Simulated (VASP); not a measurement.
Si:

```
Si
1.0
     6.27219    0.00000    0.00000
     0.00000    6.27219    0.00000
     0.00000    0.00000    4.32098
Si
10
Cartesian
  0.3275 4.6610 1.4343
  5.9447 1.6112 1.4343
  4.7473 3.4635 1.4343
  1.5249 2.8086 1.4343
  2.8086 1.5249 2.8866
  3.4635 4.7473 2.8866
  4.6610 0.3275 2.8866
  1.6112 5.9447 2.8866
  0.0000 0.0000 0.0000
  3.1361 3.1361 0.0000
```

The cell was generated, and may not be a known phase.

* Program: VASP 6.6.1
* Task: relaxation of cell and atoms
* Functional: PBE
* Potentials or basis: VASP PAW PBE potentials, release 64 (Si)
* Cutoff: 600 eV
* k mesh: 4 × 4 × 4
* Occupations: gaussian, width 0.1 eV
* Spin: no spin polarisation

At the start: pressure 27.9 GPa; volume 17.00 Å³/atom.

Problem. How do energy, volume and symmetry change on relaxing?

Solution. Over 16 steps the energy falls by 393.5 meV/atom and the volume is 21.67 Å³/atom (+27.5 %); space group P42_12 (No. 90, to 0.1 Å) before and after.

Step by step:
| step | energy change (eV) | largest force (eV/Å) | pressure (GPa) | volume (Å³) |
| --- | --- | --- | --- | --- |
| 1 | 0.0000 | 1.0826 | 27.90 | 169.99 |
| 2 | -1.8160 | 0.1929 | -8.71 | 253.67 |
| 3 | -3.1841 | 0.2017 | -0.09 | 213.36 |
| 4 | -3.1845 | 0.2063 | 0.24 | 212.43 |
| 5 | -3.4145 | 0.3242 | -0.10 | 214.76 |
| 6 | -3.5384 | 0.9579 | -0.37 | 218.68 |
| 7 | -3.5523 | 0.7809 | -0.36 | 217.76 |
| 8 | -3.7173 | 0.5264 | -0.46 | 218.19 |
| 9 | -3.8409 | 0.5628 | -0.71 | 218.64 |
| 10 | -3.8641 | 0.3861 | -0.60 | 218.56 |
| 11 | -3.8679 | 0.4112 | -0.63 | 218.59 |
| 12 | -3.9215 | 0.1823 | 0.33 | 215.70 |
| 13 | -3.9244 | 0.1151 | 0.62 | 214.87 |
| 14 | -3.9329 | 0.0432 | -0.27 | 217.54 |
| 15 | -3.9331 | 0.0451 | -0.15 | 217.16 |
| 16 | -3.9345 | 0.0290 | 0.02 | 216.72 |

Final structure:
```yaml
crystal:
  lattice:
    - [6.39852, 0.00000, 0.00000]
    - [0.00000, 6.39852, 0.00000]
    - [0.00000, 0.00000, 5.29356]
  atoms:
    - { symbol: Si, position: [0.04837, 0.76087, 0.33600] }
    - { symbol: Si, position: [0.95163, 0.23913, 0.33600] }
    - { symbol: Si, position: [0.73913, 0.54837, 0.33600] }
    - { symbol: Si, position: [0.26087, 0.45163, 0.33600] }
    - { symbol: Si, position: [0.45163, 0.26087, 0.66400] }
    - { symbol: Si, position: [0.54837, 0.73913, 0.66400] }
    - { symbol: Si, position: [0.76087, 0.04837, 0.66400] }
    - { symbol: Si, position: [0.23913, 0.95163, 0.66400] }
    - { symbol: Si, position: [0.00000, 0.00000, 0.00000] }
    - { symbol: Si, position: [0.50000, 0.50000, 0.00000] }
```

Caveat: the k points lie up to 0.30 Å⁻¹ apart in the final cell; the volume moved by over 15 % at a fixed basis, so the end points are rough.

Time and hardware: the PBE cell relaxation behind this (10 atoms in its input) took 8.6 min (wall time) on one MPI rank of Intel Xeon 6975P-C (Granite Rapids). Command: `mpirun -np 1 vasp_std > vasp.out`. The host was shared, so the time is rough.
